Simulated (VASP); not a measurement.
# Al3Cu (P4/mmm) in VASP: further runs

Runs on Al3Cu. Level: r2SCAN. Tasks: single point.

Everything below comes from runs of VASP 6.6.1. Logs are shortened: lines on timing, memory, paths and dates and some standing lists are left out, and cuts for length are marked.

### Step 1. The cell of the first run

The structure is tetragonal, space group P4/mmm (No. 123). The conventional cell has a = 2.662 Å, b = 2.662 Å, c = 7.252 Å, α = 90.00°, β = 90.00°, γ = 90.00°. Al (site symmetry 4/mmm) has 16 Al at 2.66 to 3.77 Å and 2 Cu at 3.63 Å within 3.8 Å. Al (site symmetry 4mm) has 4 Cu at 2.50 Å and 9 Al at 2.66 to 3.29 Å within 3.3 Å. Cu (site symmetry 4/mmm) has 8 Al at 2.50 Å and 4 Cu at 2.66 Å within 3.3 Å.

### Step 2. Single point, r2SCAN (12.85 Å³/atom)

Input file POSCAR:

```
Al3Cu
1.0
    2.6623401936      0.0000000000      0.0000000000
    0.0000000000      2.6623401936      0.0000000000
    0.0000000000      0.0000000000      7.2518404036
Al Cu
3 1
Direct
    0.0000000000      0.0000000000      0.5000000000
    0.5000000000      0.5000000000      0.2271117470
    0.5000000000      0.5000000000      0.7728882530
    0.0000000000      0.0000000000      0.0000000000
```

Input file INCAR.step1:

```
PREC     = Accurate       # precision mode
ENCUT    = 520            # plane-wave cutoff, eV
ISMEAR   = 0              # smearing method
SIGMA    = 0.1            # smearing width, eV
LREAL    = F              # projectors in reciprocal space
LASPH    = T              # aspherical terms in the spheres
NELM     = 80             # most SCF steps
NBANDS   = 18             # bands
GGA      = PE             # functional
ALGO     = Normal         # electronic algorithm
EDIFF    = 1E-4           # SCF threshold, eV
LWAVE    = T              # write WAVECAR
LCHARG   = F              # write CHGCAR
```

Input file INCAR.step2:

```
PREC     = Accurate       # precision mode
ENCUT    = 520            # plane-wave cutoff, eV
EDIFF    = 1E-7           # SCF threshold, eV
ISMEAR   = 0              # smearing method
SIGMA    = 0.1            # smearing width, eV
LREAL    = F              # projectors in reciprocal space
LASPH    = T              # aspherical terms in the spheres
NELM     = 80             # most SCF steps
ALGO     = Normal         # electronic algorithm
ISIF     = 2              # what is computed and relaxed
LWAVE    = F              # write WAVECAR
LCHARG   = T              # write CHGCAR
METAGGA  = R2SCAN         # meta-GGA
LMIXTAU  = T            
LELF     = T              # ELF
LVHAR    = T            
NBANDS   = 18             # bands
ISTART   = 1
```

Input file KPOINTS:

```
Automatic mesh
0
Gamma
  16 16 6
```

Potentials or basis: VASP PAW PBE potentials, release 64 (Al, Cu).

On the command line:

```
$ cat potpaw_PBE.64/Al/POTCAR potpaw_PBE.64/Cu/POTCAR > POTCAR
$ cp INCAR.step1 INCAR
$ mpirun -np 1 vasp_std > vasp.out
$ cp INCAR.step2 INCAR
$ mpirun -np 1 vasp_std > vasp.out
```

OUTCAR:

```text
PREC = Accurate
   ENCUT = 520
   EDIFF = 1E-7
   ISMEAR = 0
   LREAL = F
   LASPH = T
   NELM = 80
   ISIF = 2
   METAGGA = R2SCAN
   ISTART = 1

 ion  position               nearest neighbor table
   1  0.000  0.000  0.500-   2 2.73   3 2.73   2 2.73   3 2.73   2 2.73   3 2.73   2 2.73   3 2.73

   2  0.500  0.500  0.227-   4 2.50   4 2.50   4 2.50   4 2.50   1 2.73   1 2.73   1 2.73   1 2.73
                             3 3.29
   3  0.500  0.500  0.773-   4 2.50   4 2.50   4 2.50   4 2.50   1 2.73   1 2.73   1 2.73   1 2.73
                             2 3.29
   4  0.000  0.000  0.000-   2 2.50   3 2.50   2 2.50   3 2.50   2 2.50   3 2.50   2 2.50   3 2.50

  LATTYP: Found a simple tetragonal cell.
 ALAT       =     2.6623401936
 C/A-ratio  =     2.7238594155

  Lattice vectors:

 A1 = (   2.6623401936,   0.0000000000,   0.0000000000)
 A2 = (   0.0000000000,   2.6623401936,   0.0000000000)
 A3 = (   0.0000000000,   0.0000000000,   7.2518404036)

Analysis of symmetry for initial positions (statically):
=====================================================================
 Subroutine PRICEL returns:
 Original cell was already a primitive cell.

 Routine SETGRP: Setting up the symmetry group for a
 simple tetragonal supercell.

 Subroutine GETGRP returns: Found 16 space group operations
 (whereof 16 operations were pure point group operations)
 out of a pool of 16 trial point group operations.

The static configuration has the point symmetry D_4h.

Analysis of symmetry for dynamics (positions and initial velocities):
=====================================================================
 Subroutine PRICEL returns:
 Original cell was already a primitive cell.

 Routine SETGRP: Setting up the symmetry group for a
 simple tetragonal supercell.

 Subroutine GETGRP returns: Found 16 space group operations
 (whereof 16 operations were pure point group operations)
 out of a pool of 16 trial point group operations.

The dynamic configuration has the point symmetry D_4h.

 Subroutine INISYM returns: Found 16 space group operations
 (whereof 16 operations are pure point group operations),
 and found     1 'primitive' translations

----------------------------------------------------------------------------------------

                                     Primitive cell

  volume of cell :      51.4014

  direct lattice vectors                    reciprocal lattice vectors
     2.662340194  0.000000000  0.000000000     0.375609399  0.000000000  0.000000000
     0.000000000  2.662340194  0.000000000     0.000000000  0.375609399  0.000000000
     0.000000000  0.000000000  7.251840404     0.000000000  0.000000000  0.137896030

  length of vectors
     2.662340194  2.662340194  7.251840404     0.375609399  0.375609399  0.137896030

  position of ions in fractional coordinates (direct lattice)
     0.000000000  0.000000000  0.500000000
     0.500000000  0.500000000  0.227111747
     0.500000000  0.500000000  0.772888253
     0.000000000  0.000000000  0.000000000

  ion indices of the primitive-cell ions
   primitive index   ion index
                 1           1
                 2           2
                 3           3
                 4           4

----------------------------------------------------------------------------------------

 KPOINTS: Automatic mesh

Automatic generation of k-mesh.
 Grid dimensions read from file:
 generate k-points for:   16   16    6

 Generating k-lattice:

  Cartesian coordinates                     Fractional coordinates (reciprocal lattice)
     0.023475587  0.000000000  0.000000000     0.062500000  0.000000000  0.000000000
     0.000000000  0.023475587  0.000000000     0.000000000  0.062500000  0.000000000
     0.000000000  0.000000000  0.022982672     0.000000000  0.000000000  0.166666667

  Length of vectors
     0.023475587  0.023475587  0.022982672

  Shift w.r.t. Gamma in fractional coordinates (k-lattice)
     0.000000000  0.000000000  0.000000000

 Subroutine IBZKPT returns following result:
 ===========================================

[... 47 lines left out ...]

 E-fermi :  10.0154     XC(G=0): -12.2685

 val. band max:       10.0031067855   @ k =   0.3750   0.3125   0.1667
 cond. band min:      10.0189637133   @ k =   0.3125   0.1875   0.1667
 fundamental gap:      0.0158569278
 Fermi energy:        10.0153762605

 k-point     1 :       0.0000    0.0000    0.0000
  band No.  band energies     occupation
      1      -2.8916      2.00000
      2      -0.1071      2.00000
      3       0.2610      2.00000
      4       4.7166      2.00000
      5       4.8213      2.00000
      6       5.8571      2.00000
[... 10 lines left out ...]
     17      20.6622      0.00000
     18      20.6622      0.00000

 k-point     2 :       0.0625    0.0000    0.0000
  band No.  band energies     occupation
      1      -2.8046      2.00000
      2      -0.0290      2.00000
      3       0.3481      2.00000
      4       4.7341      2.00000
      5       4.8464      2.00000
      6       5.7916      2.00000
[... 10 lines left out ...]
     17      20.7423      0.00000
     18      20.7586      0.00000

 k-point     3 :       0.1250    0.0000    0.0000
  band No.  band energies     occupation
      1      -2.5443      2.00000
      2       0.2041      2.00000
      3       0.6080      2.00000
      4       4.7806      2.00000
      5       4.9187      2.00000
      6       5.6317      2.00000
[... 10 lines left out ...]
     17      20.9965      0.00000
     18      21.0450      0.00000

 k-point     4 :       0.1875    0.0000    0.0000
  band No.  band energies     occupation
      1      -2.1129      2.00000
      2       0.5877      2.00000
      3       1.0367      2.00000
      4       4.8439      2.00000
      5       5.0225      2.00000
      6       5.4371      2.00000
[... 375 lines left out ...]
      4       4.6863      2.00000
      5       4.9845      2.00000
      6       5.2824      2.00000
[... 10 lines left out ...]
     17      19.2082      0.00000
     18      20.4872      0.00000

 k-point    23 :       0.4375    0.1250    0.0000
  band No.  band energies     occupation
      1       1.5324      2.00000
      2       3.3748      2.00000
      3       3.8181      2.00000
      4       4.3236      2.00000
      5       4.8656      2.00000
      6       5.2270      2.00000
[... 10 lines left out ...]
     17      20.0820      0.00000
     18      20.2284      0.00000

 k-point    24 :       0.5000    0.1250    0.0000
  band No.  band energies     occupation
      1       2.5482      2.00000
      2       2.8211      2.00000
      3       3.6728      2.00000
      4       4.8029      2.00000
      5       4.9133      2.00000
      6       4.9304      2.00000
[... 10 lines left out ...]
     17      19.1339      0.00000
     18      20.8234      0.00000

 [... further k-points ...]

------------------------ aborting loop because EDIFF is reached ----------------------------------------

  FORCE on cell =-STRESS in cart. coord.  units (eV):
  Direction    XX          YY          ZZ          XY          YZ          ZX
  --------------------------------------------------------------------------------------
  -------------------------------------------------------------------------------------
  Total        5.6727075      5.6727075      5.6585614      0.0000000     -0.0000000     -0.0000000
  in kB      176.8176608    176.8176608    176.3767275      0.0000000     -0.0000000     -0.0000000
  external PRESSURE =     176.6706830 kB  Pullay stress =       0.0000000 kB

 VOLUME and BASIS-vectors are now :
 -----------------------------------------------------------------------------
  energy-cutoff  :      520.00
  volume of cell :       51.40
      direct lattice vectors                 reciprocal lattice vectors
     2.662340194  0.000000000  0.000000000     0.375609399  0.000000000  0.000000000
     0.000000000  2.662340194  0.000000000     0.000000000  0.375609399  0.000000000
     0.000000000  0.000000000  7.251840404     0.000000000  0.000000000  0.137896030

 POSITION                                       TOTAL-FORCE (eV/Angst)
 -----------------------------------------------------------------------------------
      0.00000      0.00000      3.62592        -0.000000     -0.000000      0.000000
      1.33117      1.33117      1.64698        -0.000000      0.000000      0.020081
      1.33117      1.33117      5.60486         0.000000     -0.000000     -0.020081
      0.00000      0.00000      0.00000        -0.000000     -0.000000      0.000000
 -----------------------------------------------------------------------------------
    total drift:                               -0.000000     -0.000000     -0.000000

  FREE ENERGIE OF THE ION-ELECTRON SYSTEM (eV)
  ---------------------------------------------------
  free  energy   TOTEN  =       -31.0659694726 eV

  energy  without entropy=      -31.0576607902  energy(sigma->0) =      -31.06181513
```

Wall time 13 min (1 thread of Oxide Virtual Turin-like, shared host); peak memory 0.25 GiB.

Results:

- Free energy: -31.0660 eV
- Pressure: 17.7 GPa
- Largest force: 0.020 eV/Å
- Band gap on the k mesh: zero (bands 10 and 11 overlap by 6.76 eV)

Forces in eV/Å, atoms in the order of the input:
```
Al   0.000  0.000  0.000
Al   0.000  0.000  0.020
Al   0.000  0.000 -0.020
Cu   0.000  0.000  0.000
```

Caveat: the cell stands under pressure; the PAW data sets were made with another functional, which shifts forces and pressure a little.

### Step 3. Single point, r2SCAN (13.29 Å³/atom)

This run uses another cell than the first one, of 13.29 Å³/atom.

Input file POSCAR:

```
Al3Cu
1.0
    2.6910833873      0.0000000000      0.0000000000
    0.0000000000      2.6910833873      0.0000000000
    0.0000000000      0.0000000000      7.3397242665
Al Cu
3 1
Direct
    0.0000000000      0.0000000000      0.5000000000
    0.5000000000      0.5000000000      0.2259902188
    0.5000000000      0.5000000000      0.7740097812
    0.0000000000      0.0000000000      0.0000000000
```

Input file INCAR.step1:

```
SYSTEM = Al3Cu
PREC     = Accurate       ! precision mode
ENCUT    = 520            ! plane-wave cutoff, eV
ISMEAR   = 0              ! smearing method
SIGMA    = 0.1            ! smearing width, eV
LREAL    = .FALSE.        ! projectors in reciprocal space
LASPH    = .TRUE.         ! aspherical terms in the spheres
NELM     = 100            ! most SCF steps
NBANDS   = 18             ! bands
GGA      = PE             ! functional
ALGO     = Normal         ! electronic algorithm
EDIFF    = 1E-4           ! SCF threshold, eV
LWAVE    = .TRUE.         ! write WAVECAR
LCHARG   = .FALSE.        ! write CHGCAR
```

Input file INCAR.step2:

```
SYSTEM = Al3Cu
PREC     = Accurate       ! precision mode
ENCUT    = 520            ! plane-wave cutoff, eV
EDIFF    = 1E-7           ! SCF threshold, eV
ISMEAR   = 0              ! smearing method
SIGMA    = 0.1            ! smearing width, eV
LREAL    = .FALSE.        ! projectors in reciprocal space
LASPH    = .TRUE.         ! aspherical terms in the spheres
NELM     = 100            ! most SCF steps
ALGO     = Normal         ! electronic algorithm
ISIF     = 2              ! what is computed and relaxed
LWAVE    = .FALSE.        ! write WAVECAR
LCHARG   = .FALSE.        ! write CHGCAR
METAGGA  = R2SCAN         ! meta-GGA
LMIXTAU  = .TRUE.       
NBANDS   = 18             ! bands
ISTART   = 1
```

Input file KPOINTS:

```
Automatic mesh
0
G
  16 16 6
  0 0 0
```

Potentials or basis: VASP PAW PBE potentials, release 64 (Al, Cu).

On the command line:

```
$ cat potpaw_PBE.64/Al/POTCAR potpaw_PBE.64/Cu/POTCAR > POTCAR
$ cp INCAR.step1 INCAR
$ mpirun -np 1 vasp_std > vasp.out
$ cp INCAR.step2 INCAR
$ mpirun -np 1 vasp_std > vasp.out
```

It took 16 min on 1 thread of Oxide Virtual Turin-like, shared host; peak memory 0.26 GiB.

It converged, with:

```yaml
Free_energy: -31.2279 eV
Pressure: 12.1 GPa
Largest_force: 0.020 eV/Å
Band_gap_on_the_k_mesh: zero (bands 10 and 11 overlap by 6.66 eV)
```

Forces in eV/Å, atoms in the order of the input:
```
Al   0.000  0.000  0.000
Al   0.000  0.000  0.020
Al   0.000  0.000 -0.020
Cu   0.000  0.000  0.000
```

Levels at points of the mesh, in eV from the Fermi level:
```csv
k point,band 7,band 8,band 9,band 10,band 11,band 12,band 13,band 14
"(0.00, 0.00, 0.00)",-4.06,-3.60,-2.12,0.70,6.66,7.63,7.63,8.44
"(0.50, 0.00, 0.00)",-4.16,-4.08,-3.94,-2.56,-1.95,2.85,4.39,4.67
"(0.50, 0.50, 0.00)",-2.98,-0.68,-0.35,0.06,0.06,0.42,0.43,0.43
"(0.00, 0.00, 0.50)",-4.06,-4.01,-3.60,4.59,6.25,6.63,8.20,8.20
"(0.50, 0.00, 0.50)",-4.16,-3.94,-2.96,-1.23,-1.02,0.07,1.21,9.48
"(0.50, 0.50, 0.50)",-2.12,-2.04,-2.04,-0.72,-0.64,0.55,2.45,3.37
```

Caveat: the cell stands under pressure; the PAW data sets were made with another functional, which shifts forces and pressure a little.

### Step 4. Single point, r2SCAN (13.73 Å³/atom)

This run uses another cell than the first one, of 13.73 Å³/atom.

Input file POSCAR:

```
Al3Cu
1.0
    2.7193500439      0.0000000000      0.0000000000
    0.0000000000      2.7193500439      0.0000000000
    0.0000000000      0.0000000000      7.4248944918
Al Cu
3 1
Direct
    0.0000000000      0.0000000000      0.5000000000
    0.5000000000      0.5000000000      0.2248867271
    0.5000000000      0.5000000000      0.7751132729
    0.0000000000      0.0000000000      0.0000000000
```

Input file INCAR.step1:

```
SYSTEM = Al3Cu
PREC = Accurate
ENCUT = 520
ISMEAR = 0
SIGMA = 0.1
LREAL = .False.
LASPH = .True.
NELM = 100
NBANDS = 18
GGA = PE
ALGO = Normal
EDIFF = 1E-4
LWAVE = .True.
LCHARG = .False.
```

Input file INCAR.step2:

```
SYSTEM = Al3Cu
PREC = Accurate
ENCUT = 520
EDIFF = 1E-7
ISMEAR = 0
SIGMA = 0.1
LREAL = .False.
LASPH = .True.
NELM = 100
ALGO = Normal
ISIF = 2
LWAVE = .False.
LCHARG = .True.
METAGGA = R2SCAN
LMIXTAU = .True.
LELF = .True.
LVHAR = .True.
NBANDS = 18
ISTART = 1
```

Input file KPOINTS:

```
Automatic mesh
0
Gamma
  16 16 6
  0 0 0
```

On the command line:

```
$ cat potpaw_PBE.64/Al/POTCAR potpaw_PBE.64/Cu/POTCAR > POTCAR
$ cp INCAR.step1 INCAR
$ mpirun -np 1 vasp_std > vasp.out
$ cp INCAR.step2 INCAR
$ mpirun -np 1 vasp_std > vasp.out
```

Wall time 17 min (1 thread of Oxide Virtual Turin-like, shared host); peak memory 0.26 GiB.

It converged, with:

```yaml
Free_energy: -31.3329 eV
Pressure: 7.3 GPa
Largest_force: 0.020 eV/Å
Band_gap_on_the_k_mesh: zero (bands 10 and 11 overlap by 6.57 eV)
```

Forces in eV/Å, atoms in the order of the input:
```
Al   0.000  0.000  0.000
Al   0.000  0.000  0.020
Al   0.000  0.000 -0.020
Cu   0.000  0.000  0.000
```

Levels at points of the mesh, in eV from the Fermi level:
```
           k point  band 8  band 9  band 10  band 11  band 12  band 13
(0.00, 0.00, 0.00)   -3.53   -2.08     0.64     6.65     7.45     7.45
(0.50, 0.00, 0.00)   -3.99   -3.85    -2.53    -1.95     2.82     4.27
(0.50, 0.50, 0.00)   -0.62   -0.35     0.08     0.08     0.44     0.44
(0.00, 0.00, 0.50)   -3.92   -3.53     4.49     6.11     6.63     8.03
(0.50, 0.00, 0.50)   -3.85   -2.90    -1.19    -1.03     0.06     1.10
(0.50, 0.50, 0.50)   -1.97   -1.97    -0.66    -0.60     0.57     2.27
```

Caveat: the cell stands under pressure; the PAW data sets were made with another functional, which shifts forces and pressure a little.

### Step 5. Single point, r2SCAN (14.16 Å³/atom)

This run uses another cell than the first one, of 14.16 Å³/atom.

Input file POSCAR:

```
Al3Cu
1.0
    2.7470382571      0.0000000000      0.0000000000
    0.0000000000      2.7470382571      0.0000000000
    0.0000000000      0.0000000000      7.5081852926
Al Cu
3 1
Direct
    0.0000000000      0.0000000000      0.5000000000
    0.5000000000      0.5000000000      0.2237641312
    0.5000000000      0.5000000000      0.7762358688
    0.0000000000      0.0000000000      0.0000000000
```

Input file INCAR.step1:

```
SYSTEM = Al3Cu
PREC = Accurate ; ENCUT = 520
ISMEAR = 0 ; SIGMA = 0.1
LREAL = .FALSE. ; LASPH = .TRUE.
NELM = 80 ; NBANDS = 18
GGA = PE ; ALGO = Normal
EDIFF = 1E-4 ; LWAVE = .TRUE.
LCHARG = .FALSE.
```

Input file INCAR.step2:

```
SYSTEM = Al3Cu
PREC = Accurate ; ENCUT = 520
EDIFF = 1E-6 ; ISMEAR = 0
SIGMA = 0.1 ; LREAL = .FALSE.
LASPH = .TRUE. ; NELM = 80
ALGO = Normal ; ISIF = 2
LWAVE = .FALSE. ; LCHARG = .TRUE.
METAGGA = R2SCAN ; LMIXTAU = .TRUE.
LELF = .TRUE. ; LVHAR = .TRUE.
NBANDS = 18 ; ISTART = 1
```

Input file KPOINTS:

```
Automatic mesh
0
G
  16 16 6
  0 0 0
```

On the command line:

```
$ cat potpaw_PBE.64/Al/POTCAR potpaw_PBE.64/Cu/POTCAR > POTCAR
$ cp INCAR.step1 INCAR
$ mpirun -np 1 vasp_std > vasp.out
$ cp INCAR.step2 INCAR
$ mpirun -np 1 vasp_std > vasp.out
```

Run time: 16 min. Hardware: 1 thread of Oxide Virtual Turin-like, shared host; peak memory 0.26 GiB.

Results (log left out):

```
Free energy            : -31.3894 eV
Pressure               : 3.2 GPa
Largest force          : 0.020 eV/Å
Band gap on the k mesh : zero (bands 10 and 11 overlap by 6.49 eV)
```

Forces in eV/Å, atoms in the order of the input:
```
Al   0.000  0.000  0.000
Al   0.000  0.000  0.020
Al   0.000  0.000 -0.020
Cu   0.000  0.000  0.000
```

Levels at points of the mesh, in eV from the Fermi level:
```tsv
k point	band 6	band 7	band 8	band 9	band 10	band 11	band 12	band 13	band 14	band 15
(0.00, 0.00, 0.00)	-3.87	-3.87	-3.46	-2.04	0.59	6.64	7.29	7.29	8.34	9.84
(0.50, 0.00, 0.00)	-4.49	-3.96	-3.92	-3.76	-2.50	-1.95	2.79	4.16	4.41	5.62
(0.50, 0.50, 0.00)	-2.82	-2.82	-0.57	-0.35	0.10	0.10	0.45	0.45	0.57	2.70
(0.00, 0.00, 0.50)	-3.87	-3.87	-3.83	-3.46	4.39	5.98	6.63	7.87	7.87	8.05
(0.50, 0.00, 0.50)	-4.60	-3.96	-3.76	-2.85	-1.15	-1.05	0.06	1.00	9.23	9.26
(0.50, 0.50, 0.50)	-2.02	-2.02	-1.90	-1.90	-0.60	-0.57	0.58	2.10	3.40	3.40
```

Caveat: the cell stands under pressure; the PAW data sets were made with another functional, which shifts forces and pressure a little.

### Step 6. The runs side by side

| cell | gap on the mesh (eV) | pressure (GPa) | largest force (eV/Å) |
| --- | --- | --- | --- |
| a = 2.662, b = 2.662, c = 7.252 Å, 4 atoms, atomic positions A | none | 17.7 | 0.02 |
| a = 2.691, b = 2.691, c = 7.340 Å, 4 atoms, atomic positions B | none | 12.1 | 0.02 |
| a = 2.719, b = 2.719, c = 7.425 Å, 4 atoms, atomic positions C | none | 7.3 | 0.02 |
| a = 2.747, b = 2.747, c = 7.508 Å, 4 atoms, atomic positions D | none | 3.2 | 0.02 |

Alike in all rows: task single point; level r2SCAN; potentials or basis VASP PAW PBE potentials, release 64 (Al, Cu); no spin polarisation; k mesh 16 × 16 × 6; cutoff (eV) 520; smearing gaussian 0.1 eV.

Caveats: the cell stands under pressure; the PAW data sets were made with another functional, which shifts forces and pressure a little.

Total energies depend on the potentials used, so only differences within one code and one set of settings carry meaning.

The gap in the log of VASP goes by the Fermi energy; the results here count the filled bands.